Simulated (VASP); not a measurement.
# As: single point with LDA

The system is As, a sheet with vacuum.

```
As
1.0
     3.51290    0.00000    0.00000
    -1.75645    3.04226    0.00000
     0.00000    0.00000   26.60000
As
2
Direct
  0.33333 0.66667 0.26350
  0.66667 0.33333 0.31545
```

- Program: VASP 6.6.1
- Task: single point
- Functional: LDA
- Potentials or basis: VASP PAW LDA potentials, release 64 (As)
- Cutoff: 400 eV
- k mesh: 12 × 12 × 1
- Occupations: gaussian, width 0.03 eV
- Spin: no spin polarisation

- Largest force: 0.131 eV/Å
- Band gap on the k mesh: 1.43 eV (least direct gap 2.11 eV)

Forces in eV/Å, atoms in the order of the input:
```
As   0.000  0.000 -0.131
As   0.000  0.000  0.131
```

Levels at points of the mesh, in eV from the valence-band top:
```tsv
k point	band 2	band 3	band 4	band 5	band 6	band 7	band 8	band 9
(0.00, 0.00, 0.00)	-7.40	-0.83	0.00	0.00	2.11	3.59	3.59	4.88
(0.50, 0.00, 0.00)	-9.40	-3.68	-2.05	-1.80	1.84	2.97	4.61	6.08
```

It took 52 s on 1 thread of Intel Xeon 8481C (shared host), peak memory 0.24 GiB.
